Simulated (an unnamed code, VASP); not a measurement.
**MgO: VASP beside the unnamed code**

```
Mg O
1.0
     0.00000    2.12584    2.12584
     2.12584    0.00000    2.12584
     2.12584    2.12584    0.00000
Mg O
1 1
Cartesian
  0.0000 0.0000 0.0000
  2.1258 2.1258 2.1258
```

Alike in both runs: task single point; functional r2SCAN; k mesh 10 × 10 × 10; no spin polarisation.

|  | VASP | unnamed code |
| --- | --- | --- |
| version | VASP 6.6.1 | unnamed code |
| potentials or method | VASP PAW PBE potentials, release 64 (Mg_sv, O) | scalar-relativistic, plane waves, PAW |
| plane-wave cutoff (eV) | 920 | 700 |
| occupations | gaussian, width 0.01 eV | fixed |
| valence electrons in the cell | 16 | 16 |

```csv
,VASP,unnamed code,unnamed code less VASP
gap on the k mesh at the Fermi level (eV),5.37,5.35,-0.017
least direct gap on the mesh (eV),5.37,5.35,-0.017
pressure (GPa),-4.7,-5.2,-0.55
```

VASP's potentials were made for PBE, not for r2SCAN.

Time and hardware:

- unnamed code: 2.3 s of wall time on 1 thread of an Intel Xeon at 2.3 GHz, started by `dft run input.yaml --threads 1 --pin off --max-ram 2867MiB --backend cpu --events-out ev --progress --plain --runs-dir out`.

Each time is that of a single run on a host shared with other jobs, which can slow it. A run may also have computed things that aren't shown. The unnamed code was a development build. These times show the scale of the cost.
